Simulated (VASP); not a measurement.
Write the native input for VASP 6.6.1 that does the following.

```
Task                   : electric field gradients
Functional             : PBE
Potentials or basis    : VASP PAW PBE potentials, release 64 (Nb_sv)
Cutoff                 : 400 eV
k mesh                 : 16 × 16 × 16
Occupations            : fermi-dirac, width 0.08 eV
Spin                   : no spin polarisation
Dipole correction      : no
Further INCAR settings : ALGO = Normal; EDIFF = 1e-08; NBANDS = 12
```

The structure of Nb lies in POSCAR:

```
Nb
1.0
   -1.6437733055      1.6437733055      1.6437733055
    1.6437733055     -1.6437733055      1.6437733055
    1.6437733055      1.6437733055     -1.6437733055
Nb
1
Direct
    0.0000000000      0.0000000000      0.0000000000
```

One way to write it, as run:

INCAR

```
SYSTEM = Nb
  ALGO = Normal
  EDIFF = 1E-8
  ENCUT = 400
  GGA = PE
  GGA_COMPAT = .False.
  ISIF = 2
  ISMEAR = -1
  LASPH = .True.
  LCHARG = .False.
  LEFG = .True.
  LREAL = .False.
  LWAVE = .False.
  NBANDS = 12
  NELM = 120
  PREC = Accurate
  SIGMA = 0.08
```

KPOINTS

```
k-points
0
Gamma
  16 16 16
  0 0 0
```

Potentials or basis: VASP PAW PBE potentials, release 64 (Nb_sv).

Run with:

```sh
$ cat potpaw_PBE.64/Nb_sv/POTCAR > POTCAR
$ mpirun -np 1 vasp_std > vasp.out
```

It gave:

```
Pressure                                : 2.6 GPa
Band gap on the k mesh                  : zero (an odd number of electrons rules out a gap without spin polarisation)
Largest electric field gradient by atom : under 0.05 V/Å² on every atom
```

It took 23 s on 1 thread of Intel Xeon 8481C, with other jobs on the host, peak memory 0.14 GiB.
